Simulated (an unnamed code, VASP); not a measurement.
Two plane-wave programs on TiSe2

```xyz
6
Lattice="3.5147 0.0000 0.0000 -1.7573 3.0438 0.0000 0.0000 0.0000 41.9050" Properties=species:S:1:pos:R:3 pbc="T T T"
Se    1.7573    1.0146   14.5560
Se    0.0000    2.0292   17.6491
Se    1.7573    1.0146   20.4560
Se    0.0000    2.0292   23.5490
Ti    0.0000    0.0000   16.1116
Ti    0.0000    0.0000   21.9935
```

Alike in both runs: functional PBE; dispersion D3(BJ); k mesh 12 × 12 × 1; occupations gaussian, width 0.05 eV; no spin polarisation.

The unnamed code relaxed the structure, and its values are those at the end. VASP's run is a single point on that final structure, the one shown.

```csv
,VASP,unnamed code
version,VASP 6.6.1,unnamed code
potentials or method,"VASP PAW PBE potentials, release 64 (Se, Ti_sv)","plane-wave PAW, scalar-relativistic"
plane-wave cutoff (eV),400,420
valence electrons in the cell,48,88
```

VASP gave:

```
rms of the force components (eV/Å) : 0.011
```

Question: Which values does the unnamed code return?

Answer: rms of the force components (eV/Å): 0.000.

VASP's potentials hold 48 valence electrons a cell and the unnamed code's 88, so a difference there can come from the potentials and not from the codes. The unnamed code's warnings: slab cell height set, stress scf threshold loose.

Cost of the runs:

|  | unnamed code | VASP |
| --- | --- | --- |
| wall time | 34 s | not given |
| run on | 8 threads | 1 core |
| processor | Intel Xeon at 2.7 GHz | Intel Xeon 8259CL |
| launch command | `dft run input.yaml --threads 8 --pin off --max-ram 18432MiB --backend cpu --events-out ev --progress --plain --runs-dir out` | `mpirun -np 1 vasp_std > vasp.out` |

Each run was timed once on a shared host, so it is rough. The unnamed code's time covers its whole relaxation, of 6 steps. The unnamed code was a development build. These times show the scale of the cost.
